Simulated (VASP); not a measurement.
BaH2, 3 atoms in the cell. The structure is trigonal, space group P3m1 (No. 156). Conventional cell: a = 3.108 Å, b = 3.108 Å, c = 5.170 Å, α = 90.00°, β = 90.00°, γ = 120.00°. Ba (site symmetry 3m) has 6 H at 2.22 to 2.25 Å within 2.9 Å. Within 3.3 Å of H (site symmetry 3m) lie 3 Ba at 2.25 Å and 12 H at 3.07 to 3.22 Å. Within 2.9 Å of H (site symmetry 3m) lie 3 Ba at 2.22 Å. The cell was generated, and may not be a known phase.

```yaml
Program: VASP 6.6.1
Task: relaxation of cell and atoms
Functional: PBE
Potentials_or_basis: VASP PAW PBE potentials, release 64 (Ba_sv, H)
Cutoff: 500 eV
k_mesh: 6 × 6 × 4
Occupations: gaussian, width 0.1 eV
Spin: no spin polarisation
Dipole_correction: no
Further_INCAR_settings: ALGO = Normal; EDIFF = 1e-07; IBRION = 2; EDIFFG = -0.04; NSW = 90; ISIF = 3
```

Potentials or basis: VASP PAW PBE potentials, release 64 (Ba_sv, H).

Launch:

```bash
$ cat potpaw_PBE.64/Ba_sv/POTCAR potpaw_PBE.64/H/POTCAR > POTCAR
$ mpirun -np 1 vasp_std > vasp.out
```

Hardware: 1 thread of Intel Xeon 8481C (shared host).

**Question.** Estimate the wall time of this run.

**Answer.** It took 110 s on 1 thread of Intel Xeon 8481C (shared host), peak memory 0.17 GiB. Counts: scf iterations 127, k points 24, ion steps 12.
